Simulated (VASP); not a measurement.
Wanted: the native input for a VASP 6.6.1 run.

| Property | Result |
| --- | --- |
| Task | relaxation of cell and atoms |
| Functional | PBE |
| Potentials or basis | VASP PAW PBE potentials, release 64 (Cd, Te) |
| Cutoff | 500 eV |
| k mesh | 10 × 10 × 10 |
| Occupations | gaussian, width 0.02 eV |
| Spin | no spin polarisation |
| Dipole correction | no |
| Further INCAR settings | ALGO = Normal; EDIFF = 1e-07; IBRION = 2; EDIFFG = -0.002; NSW = 100; ISIF = 3 |

The structure of CdTe lies in POSCAR:

```
CdTe
1.0
    0.0000000000      3.3096311688      3.3096311688
    3.3096311688      0.0000000000      3.3096311688
    3.3096311688      3.3096311688      0.0000000000
Cd Te
1 1
Direct
    0.0000000000      0.0000000000      0.0000000000
    0.7500000000      0.7500000000      0.7500000000
```

These files were run (other wordings do the same):

INCAR

```
PREC = Accurate
ENCUT = 500
EDIFF = 1E-7
ISMEAR = 0
SIGMA = 0.02
LREAL = F
LASPH = T
NELM = 120
ALGO = Normal
ISIF = 3
LWAVE = F
LCHARG = F
GGA = PE
IBRION = 2
NSW = 100
EDIFFG = -0.002
GGA_COMPAT = F
NELMIN = 4
```

KPOINTS

```
Automatic mesh
0
Gamma
  10 10 10
```

Potentials or basis: VASP PAW PBE potentials, release 64 (Cd, Te).

Command:

```sh
$ cat potpaw_PBE.64/Cd/POTCAR potpaw_PBE.64/Te/POTCAR > POTCAR
$ mpirun -np 1 vasp_std > vasp.out
```

It gave:

| Item | Value |
| --- | --- |
| Relaxed volume | 36.34 Å³/atom |
| Relaxed cell | a = 4.684 Å, b = 4.684 Å, c = 4.684 Å, α = 60.00°, β = 60.00°, γ = 60.00° |
| Space group after relaxing (to 0.1 Å) | F-43m (No. 216) |
| Energy gained by relaxing | 0.0 meV/atom |
| Ionic steps | 3 |
| Pressure after relaxing | 0.0 GPa |
| Band gap on the k mesh | 0.57 eV |

Caveat: semilocal functionals underestimate gaps, and a narrow one can read as zero; spin-orbit coupling is left out, which moves the levels of the heavy elements.

Wall time 99 s on 1 thread of AMD EPYC (Zen 3), with other jobs on the host, peak memory 0.21 GiB.
